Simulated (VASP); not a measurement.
# W6Cl in VASP: single point with PBE

Aim: the single point of W6Cl with PBE.

Everything below comes from runs of VASP 6.6.1. Logs are shortened: lines on timing, memory, paths and dates and some standing lists are left out, and cuts for length are marked.

### 1 The cell of the first run

The typed cell holds 7 atoms: a = 5.758 Å, b = 5.758 Å, c = 5.758 Å, α = 109.47°, β = 109.47°, γ = 109.48°.

The cell was generated, and may not be a known phase.

### 2 Single point, PBE

Input file INCAR:

```
SYSTEM = W6Cl
ALGO = Normal
EDIFF = 1E-6
ENCUT = 500
GGA = PE
GGA_COMPAT = .FALSE.
ISIF = 2
ISMEAR = 0
LASPH = .TRUE.
LCHARG = .FALSE.
LREAL = .FALSE.
LWAVE = .FALSE.
NBANDS = 54
NELM = 120
PREC = Accurate
SIGMA = 0.2
```

Input file KPOINTS:

```
k-points
0
G
  3 3 3
  0 0 0
```

Input file POSCAR:

```
W6Cl
1.0
   -3.3247227922      3.3247227922      3.3244377953
    3.3247227922     -3.3247227922      3.3244377953
    3.3247227922      3.3247227922     -3.3244377953
W Cl
6 1
Direct
    0.0000000000      0.6750424646      0.6750424646
    0.0000000000      0.3249575354      0.3249575354
    0.6750264326      0.6750264326      0.0000000000
    0.3249735674      0.3249735674      0.0000000000
    0.6750424646      0.0000000000      0.6750424646
    0.3249575354      0.0000000000      0.3249575354
    0.0000000000      0.0000000000      0.0000000000
```

Potentials or basis: VASP PAW PBE potentials, release 64 (W_sv, Cl).

Command:

```bash
$ cat potpaw_PBE.64/W_sv/POTCAR potpaw_PBE.64/Cl/POTCAR > POTCAR
$ mpirun -np 1 vasp_std > vasp.out
```

OUTCAR:

```text
SYSTEM = W6Cl
   EDIFF = 1E-6
   ENCUT = 500
   GGA = PE
   ISIF = 2
   ISMEAR = 0
   LASPH = .TRUE.
   LREAL = .FALSE.
   NELM = 120
   PREC = Accurate

 ion  position               nearest neighbor table
   1  0.000  0.675  0.675-   7 2.16   2 2.33   3 3.06   4 3.06   5 3.06   6 3.06
   2  0.000  0.325  0.325-   7 2.16   1 2.33   4 3.06   3 3.06   5 3.06   6 3.06
   3  0.675  0.675  0.000-   7 2.16   4 2.33   1 3.06   6 3.06   5 3.06   2 3.06
   4  0.325  0.325  0.000-   7 2.16   3 2.33   6 3.06   2 3.06   1 3.06   5 3.06
   5  0.675  0.000  0.675-   7 2.16   6 2.33   4 3.06   3 3.06   1 3.06   2 3.06
   6  0.325  0.000  0.325-   7 2.16   5 2.33   4 3.06   3 3.06   1 3.06   2 3.06
   7  0.000  0.000  0.000-   3 2.16   4 2.16   1 2.16   2 2.16   5 2.16   6 2.16

  LATTYP: Found a body centered tetragonal cell.
 ALAT       =     6.6494455844
 C/A-ratio  =     0.9999142795

  Lattice vectors:

 A1 = (  -3.3247227922,   3.3247227922,   3.3244377953)
 A2 = (   3.3247227922,  -3.3247227922,   3.3244377953)
 A3 = (   3.3247227922,   3.3247227922,  -3.3244377953)

Analysis of symmetry for initial positions (statically):
=====================================================================
 Subroutine PRICEL returns:
 Original cell was already a primitive cell.

 Routine SETGRP: Setting up the symmetry group for a
 body centered tetragonal supercell.

 Subroutine GETGRP returns: Found 16 space group operations
 (whereof 16 operations were pure point group operations)
 out of a pool of 16 trial point group operations.

The static configuration has the point symmetry D_4h.

Analysis of symmetry for dynamics (positions and initial velocities):
=====================================================================
 Subroutine PRICEL returns:
 Original cell was already a primitive cell.

 Routine SETGRP: Setting up the symmetry group for a
 body centered tetragonal supercell.

 Subroutine GETGRP returns: Found 16 space group operations
 (whereof 16 operations were pure point group operations)
 out of a pool of 16 trial point group operations.

The dynamic configuration has the point symmetry D_4h.

 Subroutine INISYM returns: Found 16 space group operations
 (whereof 16 operations are pure point group operations),
 and found     1 'primitive' translations

----------------------------------------------------------------------------------------

                                     Primitive cell

  volume of cell :     146.9904

  direct lattice vectors                    reciprocal lattice vectors
    -3.324722792  3.324722792  3.324437795     0.000000000  0.150388478  0.150401370
     3.324722792 -3.324722792  3.324437795     0.150388478  0.000000000  0.150401370
     3.324722792  3.324722792 -3.324437795     0.150388478  0.150388478  0.000000000

  length of vectors
     5.758424259  5.758424259  5.758424259     0.212690542  0.212690542  0.212681425

  position of ions in fractional coordinates (direct lattice)
     0.000000000  0.675042465  0.675042465
     0.000000000  0.324957535  0.324957535
     0.675026433  0.675026433  0.000000000
     0.324973567  0.324973567  0.000000000
     0.675042465  0.000000000  0.675042465
     0.324957535  0.000000000  0.324957535
     0.000000000  0.000000000  0.000000000

  ion indices of the primitive-cell ions
   primitive index   ion index
                 1           1
                 2           2
                 3           3
                 4           4
                 5           5
                 6           6
                 7           7

----------------------------------------------------------------------------------------

 KPOINTS: k-points

Automatic generation of k-mesh.
 Grid dimensions read from file:
 generate k-points for:    3    3    3

 Generating k-lattice:

  Cartesian coordinates                     Fractional coordinates (reciprocal lattice)
     0.000000000  0.050129493  0.050133790     0.333333333  0.000000000  0.000000000
     0.050129493  0.000000000  0.050133790     0.000000000  0.333333333  0.000000000
     0.050129493  0.050129493  0.000000000     0.000000000  0.000000000  0.333333333

  Length of vectors
     0.070896847  0.070896847  0.070893808

  Shift w.r.t. Gamma in fractional coordinates (k-lattice)
     0.000000000  0.000000000  0.000000000

 Subroutine IBZKPT returns following result:
 ===========================================

 Found      6 irreducible k-points:

 Following reciprocal coordinates:
            Coordinates               Weight
  0.000000  0.000000  0.000000      1.000000
  0.333333  0.000000  0.000000      8.000000
  0.333333  0.333333  0.000000      8.000000
 -0.333333  0.333333  0.000000      4.000000
 -0.333333  0.333333  0.333333      4.000000
 -0.333333 -0.333333  0.333333      2.000000
   k-points           NKPTS =      6   k-points in BZ     NKDIM =      6   number of bands    NBANDS=     54
   number of dos      NEDOS =    301   number of ions     NIONS =      7
   total plane-waves  NPLWV =  74088
   dimension x,y,z NGX =    42 NGY =   42 NGZ =   42
   dimension x,y,z NGXF=    84 NGYF=   84 NGZF=   84
   ions per type =               6   1
   NGX,Y,Z   is equivalent  to a cutoff of  12.13, 12.13, 12.13 a.u.
   NGXF,Y,Z  is equivalent  to a cutoff of  24.25, 24.25, 24.25 a.u.
 SYSTEM =  W6Cl
   PREC   = accura    normal or accurate (medium, high low for compatibility)
   ISTART =      0    job   : 0-new  1-cont  2-samecut
   ICHARG =      2    charge: 1-file 2-atom 10-const
   ISPIN  =      1    spin polarized calculation?
   LNONCOLLINEAR =      F non collinear calculations
   LSORBIT =      F    spin-orbit coupling
   LASPH  =      T    aspherical Exc in radial PAW
   ENCUT  =  500.0 eV  36.75 Ry    6.06 a.u.  10.50 10.50 10.50*2*pi/ulx,y,z
   NELM   =    120;   NELMIN=  2; NELMDL= -5     # of ELM steps
   EDIFF  = 0.1E-05   stopping-criterion for ELM
   LREAL  =      F    real-space projection
   EDIFFG = 0.1E-04   stopping-criterion for IOM
   NSW    =      0    number of steps for IOM
   IBRION =     -1    ionic relax: 0-MD 1-quasi-New 2-CG
   NFREE  =      0    steps in history (QN), initial steepest desc. (CG)
   ISIF   =      2    stress and relaxation
   ISYM   =      2    0-nonsym 1-usesym 2-fastsym
   POTIM  = 0.5000    time-step for ionic-motion
   TEBEG  =    0.0;   TEEND  =   0.0 temperature during run
   PSTRESS=    0.0 pullay stress
   NELECT =      91.0000    total number of electrons
   NUPDOWN=      -1.0000    fix difference up-down
   EMIN   =  10.00;   EMAX   =-10.00  energy-range for DOS
   EFERMI =   0.00;   METHOD = LEGACY
   ISMEAR =     0;   SIGMA  =   0.20  broadening in eV -4-tet -1-fermi 0-gaus
   EFERMI_NEDOS =   21; number of points for ismear=-14 and -15
   IALGO  =     38    algorithm
   IMIX   =      4    mixing-type and parameters
     AMIX     =   0.40;   BMIX     =  1.00
     AMIX_MAG =   1.60;   BMIX_MAG =  1.00
  volume/ion in A,a.u.               =      21.00       141.71
  Fermi-wavevector in a.u.,A,eV,Ry     =   1.395272  2.636682 26.487610  1.946784
  Thomas-Fermi vector in A             =   2.518740
   LORBIT       =      0    0 simple, 1 ext, 2 COOP (PROOUT), +10 PAW based schemes
   GGA     = PE    functional components
   LHFCALC =     F    Hartree Fock is set to
   AEXX    =    0.0000 exact exchange contribution
   IVDW    =     0    specifies the selected vdW correction
   LEPSILON=     F    determine dielectric tensor
   LRPA    =     F    only Hartree local field effects (RPA)
 non-spin polarized calculation
 Gauss-broadening in eV      SIGMA  =   0.20
  energy-cutoff  :      500.00
  volume of cell :      146.99
 maximum number of plane-waves:      3781
 NGX is ok and might be reduce to    42

 number of electron      91.0000007 magnetization

 Free energy of the ion-electron system (eV)
  ---------------------------------------------------
  ext. energy  EPLUGINS =         0.00000000
  ---------------------------------------------------
  free energy    TOTEN  =       -59.56316097 eV

  energy without entropy =      -59.40403371  energy(sigma->0) =      -59.48359734

 E-fermi :   7.3779     XC(G=0): -11.5206

 val. band max:        7.2832256725   @ k =   0.3333   0.0000   0.0000
 cond. band min:       7.4741259153   @ k =  -0.3333  -0.3333   0.3333
 fundamental gap:      0.1909002429
 Fermi energy:         7.3778573745

 k-point     1 :       0.0000    0.0000    0.0000
  band No.  band energies     occupation
      1     -66.9452      2.00000
      2     -66.9197      2.00000
      3     -66.9196      2.00000
      4     -66.7410      2.00000
      5     -66.7410      2.00000
      6     -66.7405      2.00000
[... 46 lines left out ...]
     53       9.5106      0.00000
     54       9.5114      0.00000

 k-point     2 :       0.3333    0.0000    0.0000
  band No.  band energies     occupation
      1     -66.9360      2.00000
      2     -66.9255      2.00000
      3     -66.9234      2.00000
      4     -66.7464      2.00000
      5     -66.7410      2.00000
      6     -66.7348      2.00000
[... 46 lines left out ...]
     53       8.9787      0.00000
     54       9.2602      0.00000

 k-point     3 :       0.3333    0.3333    0.0000
  band No.  band energies     occupation
      1     -66.9315      2.00000
      2     -66.9265      2.00000
      3     -66.9264      2.00000
      4     -66.7528      2.00000
      5     -66.7349      2.00000
      6     -66.7347      2.00000
[... 46 lines left out ...]
     53       8.8596      0.00000
     54       8.8598      0.00000

 k-point     4 :      -0.3333    0.3333    0.0000
  band No.  band energies     occupation
      1     -66.9360      2.00000
      2     -66.9255      2.00000
      3     -66.9234      2.00000
      4     -66.7466      2.00000
      5     -66.7405      2.00000
      6     -66.7350      2.00000
[... 46 lines left out ...]
     53       8.9783      0.00000
     54       9.2598      0.00000

 k-point     5 :      -0.3333    0.3333    0.3333
  band No.  band energies     occupation
      1     -66.9382      2.00000
      2     -66.9260      2.00000
      3     -66.9206      2.00000
      4     -66.7409      2.00000
      5     -66.7406      2.00000
      6     -66.7405      2.00000
[... 46 lines left out ...]
     53       9.1967      0.00000
     54       9.2178      0.00000

 k-point     6 :      -0.3333   -0.3333    0.3333
  band No.  band energies     occupation
      1     -66.9382      2.00000
      2     -66.9259      2.00000
      3     -66.9206      2.00000
      4     -66.7409      2.00000
      5     -66.7409      2.00000
      6     -66.7401      2.00000
[... 46 lines left out ...]
     53       9.1894      0.00000
     54       9.2182      0.00000

------------------------ aborting loop because EDIFF is reached ----------------------------------------

  FORCE on cell =-STRESS in cart. coord.  units (eV):
  Direction    XX          YY          ZZ          XY          YZ          ZX
  --------------------------------------------------------------------------------------
  -------------------------------------------------------------------------------------
  Total        0.4145443      0.4145443      0.4406929      0.0000000      0.0000000      0.0000000
  in kB        4.5184807      4.5184807      4.8034970      0.0000000      0.0000000      0.0000000
  external PRESSURE =       4.6134862 kB  Pullay stress =       0.0000000 kB

 VOLUME and BASIS-vectors are now :
 -----------------------------------------------------------------------------
  energy-cutoff  :      500.00
  volume of cell :      146.99
      direct lattice vectors                 reciprocal lattice vectors
    -3.324722792  3.324722792  3.324437795     0.000000000  0.150388478  0.150401370
     3.324722792 -3.324722792  3.324437795     0.150388478  0.000000000  0.150401370
     3.324722792  3.324722792 -3.324437795     0.150388478  0.150388478  0.000000000

 POSITION                                       TOTAL-FORCE (eV/Angst)
 -----------------------------------------------------------------------------------
      4.48866      0.00000      0.00000         0.046108     -0.000000     -0.000000
      2.16079      0.00000      0.00000        -0.046108     -0.000000     -0.000000
      0.00000      0.00000      4.48817        -0.000000     -0.000000      0.052209
      0.00000      0.00000      2.16071        -0.000000     -0.000000     -0.052209
      0.00000      4.48866      0.00000        -0.000000      0.046108     -0.000000
      0.00000      2.16079      0.00000        -0.000000     -0.046108     -0.000000
      0.00000      0.00000      0.00000        -0.000000     -0.000000      0.000000
 -----------------------------------------------------------------------------------
    total drift:                               -0.000000      0.000000      0.000000

  FREE ENERGIE OF THE ION-ELECTRON SYSTEM (eV)
  ---------------------------------------------------
  free  energy   TOTEN  =       -59.5631609743 eV

  energy  without entropy=      -59.4040337111  energy(sigma->0) =      -59.48359734
```

Run time: 60 s. Hardware: 1 thread of Intel Xeon 8481C, shared host; peak memory 0.26 GiB.

What came out:

| Quantity | Value |
| --- | --- |
| Free energy | -59.5632 eV |
| Pressure | 0.5 GPa |
| Largest force | 0.052 eV/Å |
| Band gap on the k mesh | zero (an odd number of electrons rules out a gap without spin polarisation) |

Forces on the atoms (eV/Å):
```
W    0.046  0.000  0.000
W   -0.046  0.000  0.000
W    0.000  0.000  0.052
W    0.000  0.000 -0.052
W    0.000  0.046  0.000
W    0.000 -0.046  0.000
Cl   0.000  0.000  0.000
```

Caveat: the k points lie up to 0.45 Å⁻¹ apart, too coarse for converged energies and pressures of a metal; spin-orbit coupling is left out, which moves the levels of the heavy elements.

The gap in the log of VASP goes by the Fermi energy; the results here count the filled bands.